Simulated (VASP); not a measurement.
# SnO2 (P4_2/mnm) in VASP: notebook, part 3 of 3

VASP 6.6.1.

### 4 Single point, r2SCAN

This run uses another cell than the first one, of 12.64 Å³/atom.

POSCAR

```
SnO2
1.0
    4.8309255526      0.0000000000      0.0000000000
    0.0000000000      4.8309255526      0.0000000000
    0.0000000000      0.0000000000      3.2489962586
Sn O
2 4
Direct
    0.5000000000      0.5000000000      0.5000000000
    0.0000000000      0.0000000000      0.0000000000
    0.8071000000      0.1929000000      0.5000000000
    0.6929000000      0.6929000000      0.0000000000
    0.1929000000      0.8071000000      0.5000000000
    0.3071000000      0.3071000000      0.0000000000
```

INCAR.step1

```
SYSTEM = SnO2
ALGO = Normal
EDIFF = 1E-4
ENCUT = 520
GGA = PE
ISMEAR = -1
LASPH = .True.
LCHARG = .False.
LREAL = .False.
LWAVE = .True.
NBANDS = 35
NELM = 60
PREC = Accurate
SIGMA = 0.05
```

INCAR.step2

```
SYSTEM = SnO2
ALGO = Normal
EDIFF = 1E-6
ENCUT = 520
ISIF = 2
ISMEAR = -1
ISTART = 1
LASPH = .True.
LCHARG = .False.
LMIXTAU = .True.
LREAL = .False.
LWAVE = .False.
METAGGA = R2SCAN
NBANDS = 35
NELM = 60
PREC = Accurate
SIGMA = 0.05
```

KPOINTS

```
k-points
0
Gamma
  6 6 8
  0 0 0
```

Started as:

```bash
$ cat potpaw_PBE.64/Sn_d/POTCAR potpaw_PBE.64/O/POTCAR > POTCAR
$ cp INCAR.step1 INCAR
$ mpirun -np 1 vasp_std > vasp.out
$ cp INCAR.step2 INCAR
$ mpirun -np 1 vasp_std > vasp.out
```

Wall time 3.3 min (1 thread of Intel Xeon Platinum 8488C (Sapphire Rapids), shared host); peak memory 0.25 GiB.

Results (log left out):

* Free energy: -84.5641 eV
* Pressure: -7.5 GPa
* Largest force: 0.040 eV/Å
* Band gap on the k mesh: 1.29 eV

Forces in eV/Å, atoms in the order of the input:
```
Sn   0.000  0.000  0.000
Sn   0.000  0.000  0.000
O   -0.028  0.028  0.000
O    0.028  0.028  0.000
O    0.028 -0.028  0.000
O   -0.028 -0.028  0.000
```

Stress tensor (GPa, compression positive):
```
-6.90  0.00  0.00
 0.00 -6.90  0.00
 0.00  0.00 -8.80
```

Levels at points of the mesh, in eV from the valence-band top:
```
           k point  band 23  band 24  band 25  band 26  band 27  band 28  band 29  band 30
(0.00, 0.00, 0.00)    -1.23    -0.73    -0.73     0.00     1.29     6.34     6.80     6.80
(0.50, 0.00, 0.00)    -1.18    -1.18    -0.60    -0.60     4.51     4.51     7.51     7.51
(0.50, 0.50, 0.00)    -1.30    -1.30    -0.87    -0.87     4.91     4.91     7.86     7.86
(0.00, 0.00, 0.50)    -1.55    -1.55    -1.20    -1.20     6.35     6.35    10.20    10.20
(0.50, 0.00, 0.50)    -1.03    -1.03    -0.71    -0.71     6.61     6.61     8.46     8.46
(0.50, 0.50, 0.50)    -0.92    -0.92    -0.80    -0.80     5.11     5.11     9.36     9.36
```

Caveat: the cell stands under tension; the PAW data sets were made with another functional, which shifts forces and pressure a little; spin-orbit coupling is left out, which moves the levels of the heavy elements.

### 5 Single point, r2SCAN50

This run uses another cell than the first one, of 11.92 Å³/atom.

POSCAR, as its differences from that of step 4:

```diff
@@ -2,5 +2,5 @@
 1.0
-    4.8309255526      0.0000000000      0.0000000000
-    0.0000000000      4.8309255526      0.0000000000
-    0.0000000000      0.0000000000      3.2489962586
+    4.7380000000      0.0000000000      0.0000000000
+    0.0000000000      4.7380000000      0.0000000000
+    0.0000000000      0.0000000000      3.1865000000
 Sn O
```

INCAR.step1

```
ALGO     = Normal         # electronic algorithm
EDIFF    = 1E-5           # SCF threshold, eV
ENCUT    = 520            # plane-wave cutoff, eV
GGA      = PE             # functional
ISIF     = 2              # what is computed and relaxed
ISMEAR   = -1             # smearing method
LASPH    = T              # aspherical terms in the spheres
LCHARG   = F              # write CHGCAR
LREAL    = F              # projectors in reciprocal space
LWAVE    = T              # write WAVECAR
NBANDS   = 35             # bands
NELM     = 100            # most SCF steps
PREC     = Accurate       # precision mode
SIGMA    = 0.05           # smearing width, eV
```

INCAR.step2

```
AEXX     = 0.5            # exact-exchange fraction
ALGO     = Normal         # electronic algorithm
EDIFF    = 1E-6           # SCF threshold, eV
ENCUT    = 520            # plane-wave cutoff, eV
ISIF     = 2              # what is computed and relaxed
ISMEAR   = -1             # smearing method
ISTART   = 1            
LASPH    = T              # aspherical terms in the spheres
LCHARG   = F              # write CHGCAR
LHFCALC  = T              # exact exchange
LMIXTAU  = T            
LREAL    = F              # projectors in reciprocal space
LWAVE    = F              # write WAVECAR
METAGGA  = R2SCAN         # meta-GGA
NBANDS   = 35             # bands
NELM     = 100            # most SCF steps
PREC     = Accurate       # precision mode
PRECFOCK = Fast         
SIGMA    = 0.05           # smearing width, eV
```

KPOINTS

```
k-points
0
Gamma
  3 3 5
```

Started as:

```bash
$ cat potpaw_PBE.64/Sn_d/POTCAR potpaw_PBE.64/O/POTCAR > POTCAR
$ cp INCAR.step1 INCAR
$ mpirun -np 1 vasp_std > vasp.out
$ cp INCAR.step2 INCAR
$ mpirun -np 1 vasp_std > vasp.out
```

Wall time 29 min (1 thread of Intel Xeon Platinum 8259CL at 2.50GHz (Skylake/Cascade Lake), shared host); peak memory 0.2 GiB.

Results (log left out):

```yaml
Free_energy: -88.1934 eV
Pressure: -7.1 GPa
Largest_force: 0.142 eV/Å
Band_gap_on_the_k_mesh: 6.73 eV
```

Forces on the atoms (eV/Å):
```
Sn   0.000  0.000  0.000
Sn   0.000  0.000  0.000
O   -0.101  0.101  0.000
O    0.101  0.101  0.000
O    0.101 -0.101  0.000
O   -0.101 -0.101  0.000
```

Stress tensor (GPa, compression positive):
```
-6.43  0.00  0.00
 0.00 -6.43  0.00
 0.00  0.00 -8.39
```

Levels at points of the mesh, in eV from the valence-band top:
```
           k point  band 23  band 24  band 25  band 26  band 27  band 28  band 29  band 30
(0.00, 0.00, 0.00)    -0.83    -0.65    -0.65     0.00     6.73    11.99    11.99    12.06
```

Caveat: the k points lie up to 0.44 Å⁻¹ apart; the PAW data sets were made with another functional, which shifts forces and pressure a little; spin-orbit coupling is left out, which moves the levels of the heavy elements.

### 6 Summary

| task | level | cell | k mesh | cutoff (eV) | grid for exact exchange (PRECFOCK) | share of exact exchange | gap on the mesh (eV) | pressure (GPa) | largest force (eV/Å) |
| --- | --- | --- | --- | --- | --- | --- | --- | --- | --- |
| single point | PBEsol+D3(BJ) | a = 4.744, b = 4.744, c = 3.204 Å, 6 atoms, atomic positions A | 6 × 6 × 8 | 520 | - | - | 1.05 | 0.7 | 0.01 |
| relaxation of cell and atoms | PBEsol+D3(BJ) | relaxed from a = 4.738, b = 4.738, c = 3.187 Å, 6 atoms, atomic positions B | 6 × 6 × 8 | 600 | - | - | 1.02 | 0.1 | - |
| single point | r2SCAN | a = 4.831, b = 4.831, c = 3.249 Å, 6 atoms, atomic positions B | 6 × 6 × 8 | 520 | - | - | 1.29 | -7.5 | 0.04 |
| single point | r2SCAN50 | a = 4.738, b = 4.738, c = 3.187 Å, 6 atoms, atomic positions B | 3 × 3 × 5 | 520 | Fast | 0.5 | 6.73 | -7.1 | 0.14 |

Alike in all rows: potentials or basis VASP PAW PBE potentials, release 64 (Sn_d, O); no spin polarisation; smearing fermi-dirac 0.05 eV.

Caveats: some runs use coarse meshes; the PAW data sets were made with another functional, which shifts forces and pressure a little; spin-orbit coupling is left out, which moves the levels of the heavy elements; the cell stands under tension (at least some runs).

Absolute energies hang on the potentials; compare differences alone.
